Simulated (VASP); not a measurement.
# ZnSe (F-43m) in VASP: further runs, part 3 of 3

VASP 6.6.1. The steps go on from the part before.

### Step 4. Vibrations by perturbation theory, LDA (22.00 Å³/atom)

This run uses another cell than the first one, of 22.00 Å³/atom.

INCAR reads:

```
SYSTEM = ZnSe
  PREC = Accurate
  ENCUT = 500
  EDIFF = 1E-8
  ISMEAR = 0
  SIGMA = 0.01
  LREAL = .FALSE.
  LASPH = .TRUE.
  NELM = 120
  ALGO = Normal
  ISIF = 2
  LWAVE = .FALSE.
  LCHARG = .FALSE.
  NBANDS = 16
  IBRION = 8
  NSW = 1
  LEPSILON = .TRUE.
  GGA_COMPAT = .FALSE.
```

KPOINTS reads:

```
regular mesh
0
G
  8 8 8
  0 0 0
```

POSCAR reads:

```
ZnSe
1.0
    0.0000000000      2.8022040956      2.8022040956
    2.8022040956      0.0000000000      2.8022040956
    2.8022040956      2.8022040956      0.0000000000
Zn Se
1 1
Direct
    0.0000000000      0.0000000000      0.0000000000
    0.2500000000      0.2500000000      0.2500000000
```

Potentials or basis: VASP PAW LDA potentials, release 64 (Zn, Se).

Run with:

```bash
$ cat potpaw_LDA.64/Zn/POTCAR potpaw_LDA.64/Se/POTCAR > POTCAR
$ mpirun -np 1 vasp_std > vasp.out
```

OUTCAR:

```text
SYSTEM = ZnSe
   PREC = Accurate
   ENCUT = 500
   EDIFF = 1E-8
   ISMEAR = 0
   LREAL = .FALSE.
   LASPH = .TRUE.
   NELM = 120
   ISIF = 2
   IBRION = 8
   NSW = 1
   LEPSILON = .TRUE.

 ion  position               nearest neighbor table
   1  0.000  0.000  0.000-   2 2.43   2 2.43   2 2.43   2 2.43
   2  0.250  0.250  0.250-   1 2.43   1 2.43   1 2.43   1 2.43

  LATTYP: Found a face centered cubic cell.
 ALAT       =     5.6044081912

  Lattice vectors:

 A1 = (   0.0000000000,   2.8022040956,   2.8022040956)
 A2 = (   2.8022040956,   0.0000000000,   2.8022040956)
 A3 = (   2.8022040956,   2.8022040956,   0.0000000000)

Analysis of symmetry for initial positions (statically):
=====================================================================
 Subroutine PRICEL returns:
 Original cell was already a primitive cell.

 Routine SETGRP: Setting up the symmetry group for a
 face centered cubic supercell.

 Subroutine GETGRP returns: Found 24 space group operations
 (whereof 24 operations were pure point group operations)
 out of a pool of 48 trial point group operations.

The static configuration has the point symmetry T_d .

Analysis of symmetry for dynamics (positions and initial velocities):
=====================================================================
 Subroutine PRICEL returns:
 Original cell was already a primitive cell.

 Routine SETGRP: Setting up the symmetry group for a
 face centered cubic supercell.

 Subroutine GETGRP returns: Found 24 space group operations
 (whereof 24 operations were pure point group operations)
 out of a pool of 48 trial point group operations.

The dynamic configuration has the point symmetry T_d .

 Subroutine INISYM returns: Found 24 space group operations
 (whereof 24 operations are pure point group operations),
 and found     1 'primitive' translations

----------------------------------------------------------------------------------------

                                     Primitive cell

  volume of cell :      44.0078

  direct lattice vectors                    reciprocal lattice vectors
     0.000000000  2.802204096  2.802204096    -0.178430972  0.178430972  0.178430972
     2.802204096  0.000000000  2.802204096     0.178430972 -0.178430972  0.178430972
     2.802204096  2.802204096  0.000000000     0.178430972  0.178430972 -0.178430972

  length of vectors
     3.962915037  3.962915037  3.962915037     0.309051509  0.309051509  0.309051509

  position of ions in fractional coordinates (direct lattice)
     0.000000000  0.000000000  0.000000000
     0.250000000  0.250000000  0.250000000

  ion indices of the primitive-cell ions
[... 645 lines left out ...]
    -0.00009 -0.70622  0.00000
    -0.70622 -0.00009  0.00000
     0.00000  0.00000 -0.00043

--------------------------------------- Ionic step        4  -------------------------------------------

------------------------ aborting loop because EDIFF is reached ----------------------------------------

[... ionic steps 5 to 6 ...]

--------------------------------------- Ionic step        7  -------------------------------------------

 Free energy of the ion-electron system (eV)
  ---------------------------------------------------
  ---------------------------------------------------
  free energy    TOTEN  =        -0.08246734 eV

  energy without entropy =       -0.08246734

------------------------ aborting loop because EDIFF is reached ----------------------------------------

 INTERNAL STRAIN TENSOR  FOR ION    2  DIRECTION 1   (eV/Angst):
 -----------------------------------------------------------------------------
     0.00857  0.00000  0.00000
     0.00000  0.00159 -5.55341
     0.00000 -5.55341  0.00159

 MACROSCOPIC STATIC DIELECTRIC TENSOR (including local field effects in DFT)
 ------------------------------------------------------
           8.238700    -0.000000    -0.000000
           0.000000     8.238700     0.000000
          -0.000000     0.000000     8.238700
 ------------------------------------------------------

 PIEZOELECTRIC TENSOR (including local field effects)  for field in x, y, z        (e  Angst)
          XX          YY          ZZ          XY          YZ          ZX
  --------------------------------------------------------------------------------
  x    -0.00000    -0.00000     0.00000     0.00000    -1.95619     0.00000
  y     0.00000     0.00000    -0.00000     0.00000     0.00000    -1.95619
  z    -0.00000     0.00000     0.00000    -1.95619     0.00000     0.00000

 PIEZOELECTRIC TENSOR (including local field effects)  for field in x, y, z        (C/m^2)
          XX          YY          ZZ          XY          YZ          ZX
  --------------------------------------------------------------------------------
  x    -0.00000    -0.00000     0.00000     0.00000    -0.71218     0.00000
  y     0.00000     0.00000    -0.00000     0.00000     0.00000    -0.71218
  z    -0.00000     0.00000     0.00000    -0.71218     0.00000     0.00000

 BORN EFFECTIVE CHARGES (including local field effects) (in |e|, cummulative output)
 ---------------------------------------------------------------------------------
 ion    1
    1     2.03822     0.00000     0.00000
    2     0.00000     2.03822    -0.00000
    3     0.00000    -0.00000     2.03822
 ion    2
    1    -2.03822     0.00000    -0.00000
    2     0.00000    -2.03822     0.00000
    3    -0.00000     0.00000    -2.03822

 INTERNAL STRAIN TENSOR FOR ION    2 for displacements in x,y,z  (eV/Angst):
          X           Y           Z          XY          YZ          ZX
  --------------------------------------------------------------------------------
  x     0.00000     0.00000     0.00000     0.00000    -5.55341     0.00000
  y     0.00000     0.00000     0.00000     0.00000     0.00000    -5.55341
  z     0.00000     0.00000     0.00000    -5.55341     0.00000     0.00000

 SECOND DERIVATIVES (NOT SYMMETRIZED)
 ------------------------------------
               1X          1Y          1Z          2X          2Y          2Z
  1X    -5.894566    0.000000    0.000000    5.894566    0.000000    0.000000
  1Y     0.000000   -5.894566    0.000000    0.000000    5.894566    0.000000
  1Z     0.000000    0.000000   -5.894566    0.000000    0.000000    5.894566
  2X     5.956190    0.000000    0.000000   -5.956190    0.000000    0.000000
  2Y     0.000000    5.956190    0.000000    0.000000   -5.956190    0.000000
  2Z     0.000000    0.000000    5.956190    0.000000    0.000000   -5.956190

 Eigenvectors and eigenvalues of the dynamical matrix
 ----------------------------------------------------

   1 f  =    6.361407 THz    39.969900 2PiTHz  212.193700 cm-1    26.308654 meV
             X         Y         Z           dx          dy          dz
      0.000000  0.000000  0.000000     0.737852    0.000000    0.000000
      1.401102  1.401102  1.401102    -0.674963    0.000000    0.000000
[... 21 lines left out ...]
   6 f/i=    0.016474 THz     0.103511 2PiTHz    0.549521 cm-1     0.068132 meV
             X         Y         Z           dx          dy          dz
      0.000000  0.000000  0.000000    -0.626143    0.251228    0.020098
      1.401102  1.401102  1.401102    -0.684483    0.274636    0.021970

--------------------------------------------------------------------------------------------------------

 MACROSCOPIC STATIC DIELECTRIC TENSOR IONIC CONTRIBUTION
 ------------------------------------------------------
           2.882807    -0.000000     0.000000
          -0.000000     2.882807    -0.000000
           0.000000    -0.000000     2.882807
 ------------------------------------------------------

 ELASTIC MODULI CONTR FROM IONIC RELAXATION (kBar)
 Direction    XX          YY          ZZ          XY          YZ          ZX
 --------------------------------------------------------------------------------
 XX          -0.0000      0.0000      0.0000     -0.0000      0.0000      0.0000
 YY           0.0000     -0.0000      0.0000     -0.0000     -0.0000      0.0000
 ZZ           0.0000      0.0000     -0.0000      0.0000     -0.0000      0.0000
 XY          -0.0000     -0.0000      0.0000   -189.6072      0.0000      0.0000
 YZ           0.0000     -0.0000     -0.0000      0.0000   -189.6072      0.0000
 ZX           0.0000      0.0000      0.0000      0.0000      0.0000   -189.6072
 --------------------------------------------------------------------------------

 PIEZOELECTRIC TENSOR IONIC CONTR  for field in x, y, z        (C/m^2)
          XX          YY          ZZ          XY          YZ          ZX
  --------------------------------------------------------------------------------
  x    -0.00000     0.00000     0.00000     0.00000     0.69568     0.00000
  y    -0.00000    -0.00000    -0.00000    -0.00000     0.00000     0.69568
  z     0.00000     0.00000    -0.00000     0.69568     0.00000    -0.00000
```

stdout:

```text
POSCAR found type information on POSCAR ZnSe
 POSCAR found :  2 types and       2 ions
 scaLAPACK will be used
 LDA part: xc-table for (Slater(with rela. corr.)+CA(PZ))
 , standard interpolation
 POSCAR, INCAR and KPOINTS ok, starting setup
 FFT: planning ... GRIDC
 FFT: planning ... GRID_SOFT
 FFT: planning ... GRID
 WAVECAR not read
 entering main loop
[... 23 lines left out ...]
  Direction:   3
 dielectric tensor                  component  3 :     1.463     1.293     8.239
 Linear response DOF=           2
 Linear response progress:
 first order change of Fermi-energy  -0.53781E-04
 force on displaced ion       1 direction 1 :  -5.895  -0.000  -0.000
 Born effective charge ion    1 direction 1 :   2.010   0.000   0.000
 Linear response progress:
 first order change of Fermi-energy   0.29083E-03
 force on displaced ion       2 direction 1 :  -5.956   0.000   0.000
 Born effective charge ion    2 direction 1 :  -2.068   0.000   0.000
 Born effective charges drift removed
 Linear response finished
```

Run time: 16 min. Hardware: 1 thread of Intel Xeon 8259CL, shared host; peak memory 0.26 GiB.

What came out:

```
Electronic dielectric tensor (diagonal)                 : 8.24
Born charges (mean of the diagonal)                     : Zn +2.04; Se -2.04 e
Highest phonon frequency at Γ, LO-TO splitting left out : 212 cm⁻¹
```

Phonon frequencies in cm⁻¹ (negative: imaginary):
| q point | frequencies |
| --- | --- |
| (0.000, 0.000, 0.000) | -1 -1 -1 212 212 212 |

Electronic dielectric tensor:
```
8.24 0.00 0.00
0.00 8.24 0.00
0.00 0.00 8.24
```

Born effective charge tensors (e):
atom 1, Zn
```
2.04 0.00 0.00
0.00 2.04 0.00
0.00 0.00 2.04
```
atom 2, Se
```
-2.04  0.00  0.00
 0.00 -2.04  0.00
 0.00  0.00 -2.04
```

Caveat: the cell stands under pressure or tension, which shifts response properties.
